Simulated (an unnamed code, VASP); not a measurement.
# One calculation of MoP, two programs

```
CELL_PARAMETERS angstrom
3.20623 0.00000 0.00000
-1.60312 2.77668 0.00000
0.00000 0.00000 33.62191
ATOMIC_POSITIONS crystal
P 0.66667 0.33333 0.22728
P 0.66667 0.33333 0.32290
P 0.66667 0.33333 0.41901
Mo 0.00000 0.00000 0.27434
Mo 0.00000 0.00000 0.36946
Mo 0.00000 0.00000 0.46257
```

Alike in both runs: task single point; functional PBEsol; k mesh 12 × 12 × 1; occupations gaussian, width 0.1 eV; no spin polarisation.

|  | VASP | unnamed code |
| --- | --- | --- |
| version | VASP 6.6.1 | unnamed code |
| potentials or method | VASP PAW PBE potentials, release 64 (P, Mo_sv) | scalar-relativistic, plane waves, PAW |
| plane-wave cutoff (eV) | 520 | 420 |
| valence electrons in the cell | 57 | 57 |

The unnamed code gave:

* gap on the k mesh at the Fermi level (eV): none
* rms of the force components (eV/Å): 0.299

Task: Estimate VASP's values.

Result: gap on the k mesh at the Fermi level (eV): none; rms of the force components (eV/Å): 0.294.

VASP's potentials were made for PBE, not for PBEsol. A gap of «none» marks a metal or a gap that the smearing closes. With one functional, cell and mesh, what is left measures potentials, basis and numerics. The unnamed code's warnings: xc potential rough in thin density.

Cost of the runs:

- unnamed code: 5.9 s of wall time on 4 threads of an Intel Xeon Platinum 8124M (Skylake/Cascade Lake), started by `dft run input.yaml --threads 4 --pin off --max-ram 10240MiB --backend cpu --events-out ev --progress --plain --runs-dir out`.

Each time is that of a single run on a host shared with other jobs, which can slow it. A run may also have computed things that aren't shown. The unnamed code was a development build.
